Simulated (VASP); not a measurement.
Input of a VASP 6.6.1 run:

INCAR

```
SYSTEM = Al2O3
ALGO     = Normal         ! electronic algorithm
EDIFF    = 1E-6           ! SCF threshold, eV
ENCUT    = 600            ! plane-wave cutoff, eV
GGA_COMPAT= .False.      
ISIF     = 2              ! what is computed and relaxed
ISMEAR   = 0              ! smearing method
LASPH    = .True.         ! aspherical terms in the spheres
LCHARG   = .False.        ! write CHGCAR
LREAL    = .False.        ! projectors in reciprocal space
LWAVE    = .False.        ! write WAVECAR
NBANDS   = 35             ! bands
NELM     = 120            ! most SCF steps
PREC     = Accurate       ! precision mode
SIGMA    = 0.05           ! smearing width, eV
```

KPOINTS

```
k-points
0
Gamma
  6 6 6
  0 0 0
```

Contents of POSCAR:

```
Al2O3
1.0
    2.3644468718      1.3651140379      4.2965541833
   -2.3644468718      1.3651140379      4.2965541833
    0.0000000000     -2.7302280758      4.2965541833
Al O
4 6
Direct
    0.8533905801      0.8531301527      0.8524055462
    0.6468724246      0.6466075294      0.6475937670
    0.1466094199      0.1468698473      0.1475944538
    0.3531275754      0.3533924706      0.3524062330
    0.0550369878      0.4449410823      0.7500081995
    0.7468600664      0.0595428868      0.4488549711
    0.4404673031      0.7531317341      0.0511567688
    0.9449630122      0.5550589177      0.2499918005
    0.2531399336      0.9404571132      0.5511450289
    0.5595326969      0.2468682659      0.9488432312
```

Potentials or basis: VASP PAW LDA potentials, release 64 (Al, O).

Command:

```bash
$ cat potpaw_LDA.64/Al/POTCAR potpaw_LDA.64/O/POTCAR > POTCAR
$ mpirun -np 1 vasp_std > vasp.out
```

**Question.** Predict the band gap on the k mesh.

**Answer.** 6.38 eV.

**Question.** Estimate the largest force.

**Answer.** 0.245 eV/Å.

**Question.** What does it give for the pressure?

**Answer.** 0.6 GPa.

Stress tensor (GPa, compression positive):
```
 0.56  0.00  0.00
 0.00  1.60 -0.03
 0.00 -0.03 -0.26
```

Caveat: the cell differs from its parent crystal (atoms displaced along several vibrational modes). A k mesh can miss the band edges.

The LDA single point behind this (10 atoms in its input) took 10 min on one MPI rank of virtual AMD Turin. The host was shared, so the time is rough.
